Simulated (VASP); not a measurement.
Here is a VASP 6.6.1 calculation.

The input INCAR:

```
PREC     = Accurate       # precision mode
ENCUT    = 520            # plane-wave cutoff, eV
EDIFF    = 1E-6           # SCF threshold, eV
ISMEAR   = -1             # smearing method
SIGMA    = 0.1            # smearing width, eV
LREAL    = F              # projectors in reciprocal space
LASPH    = T              # aspherical terms in the spheres
NELM     = 80             # most SCF steps
ALGO     = Normal         # electronic algorithm
ISIF     = 2              # what is computed and relaxed
LWAVE    = F              # write WAVECAR
LCHARG   = F              # write CHGCAR
GGA      = PS             # functional
NBANDS   = 36             # bands
```

The input KPOINTS:

```
regular mesh
0
Gamma
  12 12 4
```

The input POSCAR:

```
Pb
1.0
    3.5373141841      0.0000000000      0.0000000000
   -1.7686570921      3.0634039446      0.0000000000
    0.0000000000      0.0000000000     11.4821605133
Pb
4
Direct
    1.0000000000      1.0000000000      0.0000000000
    1.0000000000      1.0000000000      0.5000000000
    0.3333333333      0.6666666667      0.2500000000
    0.6666666667      0.3333333333      0.7500000000
```

Potentials or basis: VASP PAW PBE potentials, release 64 (Pb_d).

Run with:

```sh
$ cat potpaw_PBE.64/Pb_d/POTCAR > POTCAR
$ mpirun -np 1 vasp_std > vasp.out
```

Q: Estimate the band gap on the k mesh.

A: Zero (bands 28 and 29 overlap by 7.46 eV).

Q: Estimate the pressure.

A: -1.6 GPa.

Stress tensor (GPa, compression positive):
```
-1.74  0.00  0.00
 0.00 -1.74  0.00
 0.00  0.00 -1.43
```

Caveat: the PAW data sets were made with another functional, which shifts forces and pressure a little; spin-orbit coupling is left out, which moves the levels of the heavy elements.

Run time: the PBEsol single point behind this (4 atoms in its input) needed 1.9 min of wall time on one MPI rank of Intel Xeon Platinum 8488C (Sapphire Rapids). The host was shared with other jobs, which can slow a run.
